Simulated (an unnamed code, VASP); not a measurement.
## PPt in VASP and in the unnamed code

File INCAR:

```
SYSTEM = PPt
PREC = Accurate
ENCUT = 520
EDIFF = 1E-6
ISMEAR = 0
SIGMA = 0.05
LREAL = .False.
LASPH = .True.
NELM = 100
ALGO = Normal
ISIF = 2
LWAVE = .False.
LCHARG = .False.
GGA = PS
NBANDS = 23
```

File KPOINTS:

```
regular mesh
0
Gamma
  10 10 6
  0 0 0
```

Contents of POSCAR:

```
PPt
1.0
    3.6572713012      0.0000000000      0.0000000000
   -1.8286356506      3.1051861327      0.0000000000
    0.0000000000      0.0000000000      6.6172196563
Pt P
2 2
Direct
    0.6666666667      0.3333333333     -0.0105000274
    0.3333333333      0.6666666667      0.4894999726
    0.6666666667      0.3333333333      0.6357000274
    0.3333333333      0.6666666667      0.1357000274
```

Input for the unnamed code:

```yaml
crystal:
  lattice:
    - [3.6572713012, 0.0, 0.0]
    - [-1.8286356506, 3.1051861327, 0.0]
    - [0.0, 0.0, 6.6172196563]
  atoms:
    - { symbol: Pt, position: [0.6666666667, 0.3333333333, -0.0105000274] }
    - { symbol: Pt, position: [0.3333333333, 0.6666666667, 0.4894999726] }
    - { symbol: P, position: [0.6666666667, 0.3333333333, 0.6357000274] }
    - { symbol: P, position: [0.3333333333, 0.6666666667, 0.1357000274] }
basis:
  ecutwfc: 420
  ecutrho_ratio: 4
kpoints:
  mp_grid: { grid: [10, 10, 6] }
hamiltonian:
  xc: pbesol
scf:
  occupations: { method: gaussian, width: 0.05 }
output:
  forces: true
  stress: true
  eigenvalues: true
```

Change from the starting cell: strain e1 = +0.02, atoms carried along.

Alike in both runs: task single point; functional PBEsol; k mesh 10 × 10 × 6; occupations gaussian, width 0.05 eV; no spin polarisation.

|  | VASP | unnamed code |
| --- | --- | --- |
| version | VASP 6.6.1 | unnamed code |
| potentials or method | VASP PAW PBE potentials, release 64 (Pt, P), cutoff 520 eV | scalar-relativistic, plane waves, PAW |
| valence electrons in the cell | 30 | 46 |

```tsv
	VASP	unnamed code	unnamed code less VASP
gap on the k mesh at the Fermi level (eV)	none	none	-
pressure (GPa)	-2.8	-2.8	-0.02
traceless stress, the component that is largest in VASP (GPa)	-1.30	-1.28	+0.019
rms of the force components (eV/Å)	0.138	0.140	+0.0020
```

VASP's potentials were made for PBE, not for PBEsol. Atom by atom the forces differ by 0.004 eV/Å (rms over components). A gap of «none» marks a metal or a gap that the smearing closes. The functional is the same, so the differences come from potentials, cutoffs and numerics. VASP's potentials hold 30 valence electrons a cell and the unnamed code's 46, so a difference there can come from the potentials and not from the codes.

Neither program's run includes spin-orbit coupling.

Time and hardware:

|  | VASP | unnamed code |
| --- | --- | --- |
| wall time | not given | 9.8 s |
| run on | 1 core | 4 threads |
| processor | Intel Xeon 8259CL | Arm Neoverse N1 |
| launch command | `mpirun -np 1 vasp_std > vasp.out` | `dft run input.yaml --threads 4 --pin off --max-ram 4096MiB --backend cpu --events-out ev --progress --plain --runs-dir out` |

Each time is that of a single run on a shared host, so it is rough. A run may also have computed things that aren't shown. The unnamed code was a development build. These times show the scale of the cost.
